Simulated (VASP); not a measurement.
# Cd4N (Pm-3m) in VASP: single point with LDA

Aim: the single point of Cd4N with LDA.

Program: VASP 6.6.1. These are calculated values, not measurements. Logs are shortened: lines on timing, memory, paths and dates and some standing lists are left out, and cuts for length are marked.

**1. The cell of the first run**

It takes space group Pm-3m (No. 221, cubic). Conventional cell: a = 4.615 Å, b = 4.615 Å, c = 4.615 Å, α = 90.00°, β = 90.00°, γ = 90.00°. N (site symmetry m-3m) has 20 Cd at 3.26 to 4.00 Å within 4.3 Å. Within 3.0 Å of Cd (site symmetry m-3m) lie 6 Cd at 2.31 Å. Within 3.0 Å of Cd (site symmetry 4/mmm) lie 2 Cd at 2.31 Å.

**2. Single point, LDA**

INCAR

```
SYSTEM = Cd4N
ALGO = Normal ; EDIFF = 1E-6
ENCUT = 600 ; GGA_COMPAT = .False.
ISIF = 2 ; ISMEAR = -1
LASPH = .True. ; LCHARG = .True.
LELF = .True. ; LREAL = .False.
LVHAR = .True. ; LWAVE = .False.
NBANDS = 34 ; NELM = 120
PREC = Accurate ; SIGMA = 0.1
```

KPOINTS

```
k-points
0
Gamma
  7 7 7
  0 0 0
```

POSCAR

```
Cd4N
1.0
    4.6145410000      0.0000000000      0.0000000000
    0.0000000000      4.6145410000      0.0000000000
    0.0000000000      0.0000000000      4.6145410000
N Cd
1 4
Direct
    0.0000000000      0.0000000000      0.0000000000
    0.5000000000      0.5000000000      0.5000000000
    0.0000000000      0.5000000000      0.5000000000
    0.5000000000      0.0000000000      0.5000000000
    0.5000000000      0.5000000000      0.0000000000
```

Potentials or basis: VASP PAW LDA potentials, release 64 (N, Cd).

Command:

```bash
$ cat potpaw_LDA.64/N/POTCAR potpaw_LDA.64/Cd/POTCAR > POTCAR
$ mpirun -np 1 vasp_std > vasp.out
```

OUTCAR:

```text
SYSTEM = Cd4N
   EDIFF = 1E-6
   ENCUT = 600
   ISIF = 2
   ISMEAR = -1
   LASPH = .True.
   LREAL = .False.
   NELM = 120
   PREC = Accurate

 ion  position               nearest neighbor table
   1  0.000  0.000  0.000-
   2  0.500  0.500  0.500-   3 2.31   4 2.31   5 2.31   5 2.31   4 2.31   3 2.31
   3  0.000  0.500  0.500-   2 2.31   2 2.31   5 3.26   5 3.26   4 3.26   4 3.26   4 3.26   5 3.26
                             5 3.26   4 3.26
   4  0.500  0.000  0.500-   2 2.31   2 2.31   5 3.26   5 3.26   3 3.26   3 3.26   5 3.26   5 3.26
                             3 3.26   3 3.26
   5  0.500  0.500  0.000-   2 2.31   2 2.31   4 3.26   3 3.26   3 3.26   4 3.26   4 3.26   4 3.26
                             3 3.26   3 3.26

  LATTYP: Found a simple cubic cell.
 ALAT       =     4.6145410000

  Lattice vectors:

 A1 = (   4.6145410000,   0.0000000000,   0.0000000000)
 A2 = (   0.0000000000,   4.6145410000,   0.0000000000)
 A3 = (   0.0000000000,   0.0000000000,   4.6145410000)

Analysis of symmetry for initial positions (statically):
=====================================================================
 Subroutine PRICEL returns:
 Original cell was already a primitive cell.

 Routine SETGRP: Setting up the symmetry group for a
 simple cubic supercell.

 Subroutine GETGRP returns: Found 48 space group operations
 (whereof 48 operations were pure point group operations)
 out of a pool of 48 trial point group operations.

The static configuration has the point symmetry O_h .

Analysis of symmetry for dynamics (positions and initial velocities):
=====================================================================
 Subroutine PRICEL returns:
 Original cell was already a primitive cell.

 Routine SETGRP: Setting up the symmetry group for a
 simple cubic supercell.

 Subroutine GETGRP returns: Found 48 space group operations
 (whereof 48 operations were pure point group operations)
 out of a pool of 48 trial point group operations.

The dynamic configuration has the point symmetry O_h .

 Subroutine INISYM returns: Found 48 space group operations
 (whereof 48 operations are pure point group operations),
 and found     1 'primitive' translations

----------------------------------------------------------------------------------------

                                     Primitive cell

  volume of cell :      98.2620

  direct lattice vectors                    reciprocal lattice vectors
     4.614541000  0.000000000  0.000000000     0.216706277  0.000000000  0.000000000
     0.000000000  4.614541000  0.000000000     0.000000000  0.216706277  0.000000000
     0.000000000  0.000000000  4.614541000     0.000000000  0.000000000  0.216706277

  length of vectors
     4.614541000  4.614541000  4.614541000     0.216706277  0.216706277  0.216706277

  position of ions in fractional coordinates (direct lattice)
     0.000000000  0.000000000  0.000000000
     0.500000000  0.500000000  0.500000000
     0.000000000  0.500000000  0.500000000
     0.500000000  0.000000000  0.500000000
     0.500000000  0.500000000  0.000000000

  ion indices of the primitive-cell ions
   primitive index   ion index
                 1           1
                 2           2
                 3           3
                 4           4
                 5           5

----------------------------------------------------------------------------------------

 KPOINTS: k-points

Automatic generation of k-mesh.
 Grid dimensions read from file:
 generate k-points for:    7    7    7

 Generating k-lattice:

  Cartesian coordinates                     Fractional coordinates (reciprocal lattice)
     0.030958040  0.000000000  0.000000000     0.142857143  0.000000000  0.000000000
     0.000000000  0.030958040  0.000000000     0.000000000  0.142857143  0.000000000
     0.000000000  0.000000000  0.030958040     0.000000000  0.000000000  0.142857143

  Length of vectors
     0.030958040  0.030958040  0.030958040

  Shift w.r.t. Gamma in fractional coordinates (k-lattice)
     0.000000000  0.000000000  0.000000000

 Subroutine IBZKPT returns following result:
 ===========================================

 Found     20 irreducible k-points:

 Following reciprocal coordinates:
            Coordinates               Weight
  0.000000  0.000000  0.000000      1.000000
  0.142857  0.000000  0.000000      6.000000
  0.285714  0.000000  0.000000      6.000000
  0.428571  0.000000  0.000000      6.000000
  0.142857  0.142857  0.000000     12.000000
  0.285714  0.142857  0.000000     24.000000
[... 12 lines left out ...]
  0.428571  0.428571  0.285714     24.000000
  0.428571  0.428571  0.428571      8.000000
   k-points           NKPTS =     20   k-points in BZ     NKDIM =     20   number of bands    NBANDS=     34
   number of dos      NEDOS =    301   number of ions     NIONS =      5
   total plane-waves  NPLWV =  64000
   dimension x,y,z NGX =    40 NGY =   40 NGZ =   40
   dimension x,y,z NGXF=    80 NGYF=   80 NGZF=   80
   ions per type =               1   4
   NGX,Y,Z   is equivalent  to a cutoff of  14.41, 14.41, 14.41 a.u.
   NGXF,Y,Z  is equivalent  to a cutoff of  28.82, 28.82, 28.82 a.u.
 SYSTEM =  Cd4N
   PREC   = accura    normal or accurate (medium, high low for compatibility)
   ISTART =      0    job   : 0-new  1-cont  2-samecut
   ICHARG =      2    charge: 1-file 2-atom 10-const
   ISPIN  =      1    spin polarized calculation?
   LNONCOLLINEAR =      F non collinear calculations
   LSORBIT =      F    spin-orbit coupling
   LASPH  =      T    aspherical Exc in radial PAW
   ENCUT  =  600.0 eV  44.10 Ry    6.64 a.u.   9.22  9.22  9.22*2*pi/ulx,y,z
   NELM   =    120;   NELMIN=  2; NELMDL= -5     # of ELM steps
   EDIFF  = 0.1E-05   stopping-criterion for ELM
   LREAL  =      F    real-space projection
   EDIFFG = 0.1E-04   stopping-criterion for IOM
   NSW    =      0    number of steps for IOM
   IBRION =     -1    ionic relax: 0-MD 1-quasi-New 2-CG
   NFREE  =      0    steps in history (QN), initial steepest desc. (CG)
   ISIF   =      2    stress and relaxation
   ISYM   =      2    0-nonsym 1-usesym 2-fastsym
   POTIM  = 0.5000    time-step for ionic-motion
   TEBEG  =    0.0;   TEEND  =   0.0 temperature during run
   PSTRESS=    0.0 pullay stress
   NELECT =      53.0000    total number of electrons
   NUPDOWN=      -1.0000    fix difference up-down
   EMIN   =  10.00;   EMAX   =-10.00  energy-range for DOS
   EFERMI =   0.00;   METHOD = LEGACY
   ISMEAR =    -1;   SIGMA  =   0.10  broadening in eV -4-tet -1-fermi 0-gaus
   EFERMI_NEDOS =   21; number of points for ismear=-14 and -15
   IALGO  =     38    algorithm
   IMIX   =      4    mixing-type and parameters
     AMIX     =   0.40;   BMIX     =  1.00
     AMIX_MAG =   1.60;   BMIX_MAG =  1.00
  volume/ion in A,a.u.               =      19.65       132.62
  Fermi-wavevector in a.u.,A,eV,Ry     =   1.332616  2.518279 24.162107  1.775865
  Thomas-Fermi vector in A             =   2.461537
   LORBIT       =      0    0 simple, 1 ext, 2 COOP (PROOUT), +10 PAW based schemes
   GGA     = CA    functional components
   LHFCALC =     F    Hartree Fock is set to
   AEXX    =    0.0000 exact exchange contribution
   IVDW    =     0    specifies the selected vdW correction
   LEPSILON=     F    determine dielectric tensor
   LRPA    =     F    only Hartree local field effects (RPA)
 non-spin polarized calculation
  energy-cutoff  :      600.00
  volume of cell :       98.26
 maximum number of plane-waves:      3307
 NGX is ok and might be reduce to    40

 number of electron      53.0000005 magnetization

 Free energy of the ion-electron system (eV)
  ---------------------------------------------------
  ext. energy  EPLUGINS =         0.00000000
  ---------------------------------------------------
  free energy    TOTEN  =        -4.69795699 eV

  energy without entropy =       -4.57144730  energy(sigma->0) =       -4.63470214

 E-fermi :   1.8997     XC(G=0): -11.0167

 val. band max:        1.8871448363   @ k =   0.4286   0.4286   0.0000
 cond. band min:       1.9276322715   @ k =   0.2857   0.2857   0.1429
 fundamental gap:      0.0404874352
 Fermi energy:         1.8996636382

 k-point     1 :       0.0000    0.0000    0.0000
  band No.  band energies     occupation
      1     -10.9990      2.00000
      2     -10.9990      2.00000
      3      -9.9780      2.00000
      4      -9.9780      2.00000
      5      -9.9780      2.00000
      6      -9.8613      2.00000
[... 26 lines left out ...]
     33       8.5447      0.00000
     34       8.5447      0.00000

 k-point     2 :       0.1429    0.0000    0.0000
  band No.  band energies     occupation
      1     -10.9973      2.00000
      2     -10.8693      2.00000
      3      -9.9745      2.00000
      4      -9.9045      2.00000
      5      -9.9045      2.00000
      6      -9.8058      2.00000
[... 26 lines left out ...]
     33       8.2417      0.00000
     34       8.4221      0.00000

 k-point     3 :       0.2857    0.0000    0.0000
  band No.  band energies     occupation
      1     -10.9936      2.00000
      2     -10.6066      2.00000
      3      -9.9667      2.00000
      4      -9.7171      2.00000
      5      -9.7171      2.00000
      6      -9.6935      2.00000
[... 26 lines left out ...]
     33       7.7340      0.00000
     34       9.5342      0.00000
[... 556 lines left out ...]
 k-point    19 :       0.4286    0.4286    0.2857
  band No.  band energies     occupation
      1     -10.0154      2.00000
      2      -9.6202      2.00000
      3      -9.3807      2.00000
      4      -9.2050      2.00000
      5      -9.1955      2.00000
      6      -8.9408      2.00000
[... 26 lines left out ...]
     33      11.4724      0.00000
     34      11.5903      0.00000

 k-point    20 :       0.4286    0.4286    0.4286
  band No.  band energies     occupation
      1      -9.6132      2.00000
      2      -9.3730      2.00000
      3      -9.3730      2.00000
      4      -8.9624      2.00000
      5      -8.9499      2.00000
      6      -8.9499      2.00000
[... 26 lines left out ...]
     33      12.5281      0.00000
     34      12.5281      0.00000

------------------------ aborting loop because EDIFF is reached ----------------------------------------

  FORCE on cell =-STRESS in cart. coord.  units (eV):
  Direction    XX          YY          ZZ          XY          YZ          ZX
  --------------------------------------------------------------------------------------
  -------------------------------------------------------------------------------------
  Total       17.4738656     17.4738656     17.4738656      0.0000000     -0.0000000     -0.0000000
  in kB      284.9141679    284.9141679    284.9141679      0.0000000     -0.0000000     -0.0000000
  external PRESSURE =     284.9141679 kB  Pullay stress =       0.0000000 kB

 VOLUME and BASIS-vectors are now :
 -----------------------------------------------------------------------------
  energy-cutoff  :      600.00
  volume of cell :       98.26
      direct lattice vectors                 reciprocal lattice vectors
     4.614541000  0.000000000  0.000000000     0.216706277  0.000000000  0.000000000
     0.000000000  4.614541000  0.000000000     0.000000000  0.216706277  0.000000000
     0.000000000  0.000000000  4.614541000     0.000000000  0.000000000  0.216706277

 POSITION                                       TOTAL-FORCE (eV/Angst)
 -----------------------------------------------------------------------------------
      0.00000      0.00000      0.00000         0.000000      0.000000      0.000000
      2.30727      2.30727      2.30727         0.000000      0.000000      0.000000
      0.00000      2.30727      2.30727         0.000000      0.000000      0.000000
      2.30727      0.00000      2.30727         0.000000      0.000000      0.000000
      2.30727      2.30727      0.00000         0.000000      0.000000      0.000000
 -----------------------------------------------------------------------------------
    total drift:                               -0.000000     -0.000000     -0.000000

  FREE ENERGIE OF THE ION-ELECTRON SYSTEM (eV)
  ---------------------------------------------------
  free  energy   TOTEN  =        -4.6979569861 eV

  energy  without entropy=       -4.5714473016  energy(sigma->0) =       -4.63470214
```

It took 1.8 min on 1 thread of Intel Xeon 8481C, shared host; peak memory 0.23 GiB.

What came out:

| Quantity | Value |
| --- | --- |
| Free energy | -4.6980 eV |
| Pressure | 28.5 GPa |
| Band gap on the k mesh | zero (an odd number of electrons rules out a gap without spin polarisation) |

Levels at points of the mesh, in eV from the Fermi level:
```
           k point  band 24  band 25  band 26  band 27  band 28  band 29
(0.00, 0.00, 0.00)    -1.97    -1.97     0.62     0.62     0.62     1.64
```

Caveat: the cell stands under pressure.

The gap in the log of VASP goes by the Fermi energy; the results here count the filled bands.